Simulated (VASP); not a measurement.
A run of VASP 6.6.1 is set up as follows.

The input INCAR:

```
ALGO = Normal ; EDIFF = 1E-6
ENCUT = 520 ; GGA = PE
ISIF = 2 ; ISMEAR = -1
LASPH = True ; LCHARG = True
LELF = True ; LREAL = False
LVHAR = True ; LWAVE = False
NBANDS = 11 ; NELM = 80
PREC = Accurate ; SIGMA = 0.05
```

The input KPOINTS:

```
k-points
0
Gamma
  15 15 15
```

POSCAR

```
Pt
1.0
   -1.5707128239      1.5707128239      1.5707128239
    1.5707128239     -1.5707128239      1.5707128239
    1.5707128239      1.5707128239     -1.5707128239
Pt
1
Direct
    0.0000000000      0.0000000000      0.0000000000
```

Potentials or basis: VASP PAW PBE potentials, release 64 (Pt).

The run is started by

```console
$ cat potpaw_PBE.64/Pt/POTCAR > POTCAR
$ mpirun -np 1 vasp_std > vasp.out
```

Task: What does it give for the band gap on the k mesh?

Result: Zero (band 5 reaches 11.52 eV, above the bottom of band 6 at 9.36 eV).

Task: Estimate the pressure.

Result: 4.6 GPa.

Caveat: spin-orbit coupling is left out, which moves the levels of the heavy elements.

Timing: the PBE single point behind this took 20 s of wall time on one MPI rank of Intel Xeon Platinum 8375C (Ice Lake). The host was shared with other jobs.
